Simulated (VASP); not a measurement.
# SnO2 (P4_2/mnm) in VASP: single point with PBE

Aim: the single point of SnO2 with PBE.

All numbers are computed with VASP 6.6.1; they aren't measurements. Logs are shortened: lines on timing, memory, paths and dates and some standing lists are left out, and cuts for length are marked.

### Step 1. The cell of the first run

Symmetry: P4_2/mnm, No. 136, tetragonal system. The conventional cell has a = 4.738 Å, b = 4.738 Å, c = 3.187 Å, α = 90.00°, β = 90.00°, γ = 90.00°. Sn (site symmetry mmm) has 6 O at 2.05 to 2.06 Å within 2.7 Å. O (site symmetry m2m) has 3 Sn at 2.05 to 2.06 Å and 1 O at 2.61 Å within 2.7 Å.

### Step 2. Single point, PBE

INCAR reads:

```
PREC = Accurate
ENCUT = 600
EDIFF = 1E-6
ISMEAR = 0
SIGMA = 0.02
LREAL = False
LASPH = True
NELM = 120
ALGO = Normal
ISIF = 2
LWAVE = False
LCHARG = False
GGA = PE
NBANDS = 35
GGA_COMPAT = False
```

KPOINTS reads:

```
Automatic mesh
0
Gamma
  6 6 8
```

POSCAR reads:

```
SnO2
1.0
    4.7380000000      0.0000000000      0.0000000000
    0.0000000000      4.7380000000      0.0000000000
    0.0000000000      0.0000000000      3.1865000000
Sn O
2 4
Direct
    0.0000000000      0.0000000000      0.0000000000
    0.5000000000      0.5000000000      0.5000000000
    0.3053950418      0.3053950418      0.0000000000
    0.1946049582      0.8053950418      0.5000000000
    0.6946049582      0.6946049582      0.0000000000
    0.8053950418      0.1946049582      0.5000000000
```

Potentials or basis: VASP PAW PBE potentials, release 64 (Sn_d, O).

The run is started by

```bash
> cat potpaw_PBE.64/Sn_d/POTCAR potpaw_PBE.64/O/POTCAR > POTCAR
> mpirun -np 1 vasp_std > vasp.out
```

OUTCAR:

```text
PREC = Accurate
   ENCUT = 600
   EDIFF = 1E-6
   ISMEAR = 0
   LREAL = False
   LASPH = True
   NELM = 120
   ISIF = 2
   GGA = PE

 ion  position               nearest neighbor table
   1  0.000  0.000  0.000-   3 2.05   5 2.05   4 2.06   6 2.06   4 2.06   6 2.06   2 3.71   2 3.71
                             2 3.71   2 3.71   2 3.71   2 3.71   2 3.71   2 3.71
   2  0.500  0.500  0.500-   4 2.05   6 2.05   5 2.06   3 2.06   3 2.06   5 2.06   1 3.71   1 3.71
                             1 3.71   1 3.71   1 3.71   1 3.71   1 3.71   1 3.71
   3  0.305  0.305  0.000-   1 2.05   2 2.06   2 2.06
   4  0.195  0.805  0.500-   2 2.05   1 2.06   1 2.06
   5  0.695  0.695  0.000-   1 2.05   2 2.06   2 2.06
   6  0.805  0.195  0.500-   2 2.05   1 2.06   1 2.06

  LATTYP: Found a simple tetragonal cell.
 ALAT       =     4.7380000000
 C/A-ratio  =     0.6725411566

  Lattice vectors:

 A1 = (   4.7380000000,   0.0000000000,   0.0000000000)
 A2 = (   0.0000000000,   4.7380000000,   0.0000000000)
 A3 = (   0.0000000000,   0.0000000000,   3.1865000000)

Analysis of symmetry for initial positions (statically):
=====================================================================
 Subroutine PRICEL returns:
 Original cell was already a primitive cell.

 Routine SETGRP: Setting up the symmetry group for a
 simple tetragonal supercell.

 Subroutine GETGRP returns: Found 16 space group operations
 (whereof  8 operations were pure point group operations)
 out of a pool of 16 trial point group operations.

The static configuration has the point symmetry D_2h.
 The point group associated with its full space group is D_4h.

Analysis of symmetry for dynamics (positions and initial velocities):
=====================================================================
 Subroutine PRICEL returns:
 Original cell was already a primitive cell.

 Routine SETGRP: Setting up the symmetry group for a
 simple tetragonal supercell.

 Subroutine GETGRP returns: Found 16 space group operations
 (whereof  8 operations were pure point group operations)
 out of a pool of 16 trial point group operations.

The dynamic configuration has the point symmetry D_2h.
 The point group associated with its full space group is D_4h.

 Subroutine INISYM returns: Found 16 space group operations
 (whereof  8 operations are pure point group operations),
 and found     1 'primitive' translations

----------------------------------------------------------------------------------------

                                     Primitive cell

  volume of cell :      71.5326

  direct lattice vectors                    reciprocal lattice vectors
[... 102 lines left out ...]
   ISYM   =      2    0-nonsym 1-usesym 2-fastsym
   POTIM  = 0.5000    time-step for ionic-motion
   TEBEG  =    0.0;   TEEND  =   0.0 temperature during run
   PSTRESS=    0.0 pullay stress
   NELECT =      52.0000    total number of electrons
   NUPDOWN=      -1.0000    fix difference up-down
   EMIN   =  10.00;   EMAX   =-10.00  energy-range for DOS
   EFERMI =   0.00;   METHOD = LEGACY
   ISMEAR =     0;   SIGMA  =   0.02  broadening in eV -4-tet -1-fermi 0-gaus
   EFERMI_NEDOS =   21; number of points for ismear=-14 and -15
   IALGO  =     38    algorithm
   IMIX   =      4    mixing-type and parameters
     AMIX     =   0.40;   BMIX     =  1.00
     AMIX_MAG =   1.60;   BMIX_MAG =  1.00
  volume/ion in A,a.u.               =      11.92        80.45
  Fermi-wavevector in a.u.,A,eV,Ry     =   1.472000  2.781677 29.480903  2.166785
  Thomas-Fermi vector in A             =   2.587068
   LORBIT       =      0    0 simple, 1 ext, 2 COOP (PROOUT), +10 PAW based schemes
   GGA     = PE    functional components
   LHFCALC =     F    Hartree Fock is set to
   AEXX    =    0.0000 exact exchange contribution
   IVDW    =     0    specifies the selected vdW correction
   LEPSILON=     F    determine dielectric tensor
   LRPA    =     F    only Hartree local field effects (RPA)
 non-spin polarized calculation
 Gauss-broadening in eV      SIGMA  =   0.02
  energy-cutoff  :      600.00
  volume of cell :       71.53
 maximum number of plane-waves:      2409
 NGX is ok and might be reduce to    40

 number of electron      52.0000000 magnetization

 Free energy of the ion-electron system (eV)
  ---------------------------------------------------
  ext. energy  EPLUGINS =         0.00000000
  ---------------------------------------------------
  free energy    TOTEN  =       -37.17663695 eV

  energy without entropy =      -37.17663695  energy(sigma->0) =      -37.17663695

 E-fermi :   6.3156     XC(G=0): -11.2603

 val. band max:        6.1476374754   @ k =   0.0000   0.0000   0.0000
 cond. band min:       7.3834415310   @ k =   0.0000   0.0000   0.0000
 fundamental gap:      1.2358040556
 Fermi energy:         6.3156048819

 k-point     1 :       0.0000    0.0000    0.0000
  band No.  band energies     occupation
      1     -14.9693      2.00000
      2     -14.1663      2.00000
      3     -13.9130      2.00000
      4     -13.8847      2.00000
      5     -13.8847      2.00000
      6     -13.8239      2.00000
[... 901 lines left out ...]
     34      18.5793      0.00000
     35      18.8114      0.00000

 [... further k-points ...]

------------------------ aborting loop because EDIFF is reached ----------------------------------------

  FORCE on cell =-STRESS in cart. coord.  units (eV):
  Direction    XX          YY          ZZ          XY          YZ          ZX
  --------------------------------------------------------------------------------------
  -------------------------------------------------------------------------------------
  Total        4.6356651      4.6356651      5.7560625      0.0000000      0.0000000      0.0000000
  in kB      103.8289829    103.8289829    128.9234891      0.0000000      0.0000000      0.0000000
  external PRESSURE =     112.1938183 kB  Pullay stress =       0.0000000 kB

 VOLUME and BASIS-vectors are now :
 -----------------------------------------------------------------------------
  energy-cutoff  :      600.00
  volume of cell :       71.53
      direct lattice vectors                 reciprocal lattice vectors
     4.738000000  0.000000000  0.000000000     0.211059519  0.000000000  0.000000000
     0.000000000  4.738000000  0.000000000     0.000000000  0.211059519  0.000000000
     0.000000000  0.000000000  3.186500000     0.000000000  0.000000000  0.313823945

 POSITION                                       TOTAL-FORCE (eV/Angst)
 -----------------------------------------------------------------------------------
      0.00000      0.00000      0.00000         0.000000      0.000000      0.000000
      2.36900      2.36900      1.59325         0.000000      0.000000      0.000000
      1.44696      1.44696      0.00000        -0.009989     -0.009989     -0.000000
      0.92204      3.81596      1.59325         0.009989     -0.009989     -0.000000
      3.29104      3.29104      0.00000         0.009989      0.009989      0.000000
      3.81596      0.92204      1.59325        -0.009989      0.009989      0.000000
 -----------------------------------------------------------------------------------
    total drift:                               -0.000000      0.000000     -0.000000

  FREE ENERGIE OF THE ION-ELECTRON SYSTEM (eV)
  ---------------------------------------------------
  free  energy   TOTEN  =       -37.1766369459 eV

  energy  without entropy=      -37.1766369459  energy(sigma->0) =      -37.17663695
```

OSZICAR:

```text
N       E                     dE             d eps       ncg     rms          rms(c)
DAV:   1     0.669377691987E+03    0.66938E+03   -0.27780E+04  3952   0.253E+03
DAV:   2     0.643559972074E+02   -0.60502E+03   -0.56967E+03  3772   0.656E+02
DAV:   3    -0.378830673249E+02   -0.10224E+03   -0.10052E+03  3764   0.218E+02
DAV:   4    -0.432800941412E+02   -0.53970E+01   -0.53566E+01  4438   0.535E+01
DAV:   5    -0.434185733667E+02   -0.13848E+00   -0.13824E+00  4308   0.902E+00    0.161E+01
DAV:   6    -0.370892610223E+02    0.63293E+01   -0.17477E+01  5531   0.639E+01    0.628E+00
DAV:   7    -0.372054523972E+02   -0.11619E+00   -0.20602E+00  4030   0.797E+00    0.324E+00
DAV:   8    -0.371828425525E+02    0.22610E-01   -0.16561E-01  5115   0.428E+00    0.751E-01
DAV:   9    -0.371758576405E+02    0.69849E-02   -0.34687E-02  5731   0.304E+00    0.132E-01
DAV:  10    -0.371765151654E+02   -0.65752E-03   -0.38201E-03  4306   0.460E-01    0.589E-02
DAV:  11    -0.371766388862E+02   -0.12372E-03   -0.19990E-04  4558   0.102E-01    0.135E-02
DAV:  12    -0.371766381074E+02    0.77881E-06   -0.10060E-05  4552   0.247E-02    0.732E-03
DAV:  13    -0.371766369782E+02    0.11292E-05   -0.32896E-06  3923   0.350E-02    0.183E-03
DAV:  14    -0.371766369459E+02    0.32334E-07   -0.60131E-07  2268   0.603E-03
   1 F= -.37176637E+02 E0= -.37176637E+02  d E =-.914393E-35
```

stdout:

```text
POSCAR found type information on POSCAR SnO
 POSCAR found :  2 types and       6 ions
 scaLAPACK will be used
 LDA part: xc-table for (Slater+PW92), standard interpolation
 POSCAR, INCAR and KPOINTS ok, starting setup
 FFT: planning ... GRIDC
 FFT: planning ... GRID_SOFT
 FFT: planning ... GRID
 WAVECAR not read
 entering main loop
```

Run time: 2.8 min. Hardware: 1 thread of Intel Xeon 8481C, shared host; peak memory 0.27 GiB.

What came out:

| Item | Value |
| --- | --- |
| Free energy | -37.1766 eV |
| Pressure | 11.2 GPa |
| Largest force | 0.014 eV/Å |
| Band gap on the k mesh | 1.24 eV |

Forces on the atoms (eV/Å):
```
Sn   0.000  0.000  0.000
Sn   0.000  0.000  0.000
O   -0.010 -0.010  0.000
O    0.010 -0.010  0.000
O    0.010  0.010  0.000
O   -0.010  0.010  0.000
```

Stress tensor (GPa, compression positive):
```
10.38  0.00  0.00
 0.00 10.38  0.00
 0.00  0.00 12.89
```

Caveat: the cell stands under pressure; spin-orbit coupling is left out, which moves the levels of the heavy elements. A hybrid or GW would open this gap; PBE tends to underestimate it.
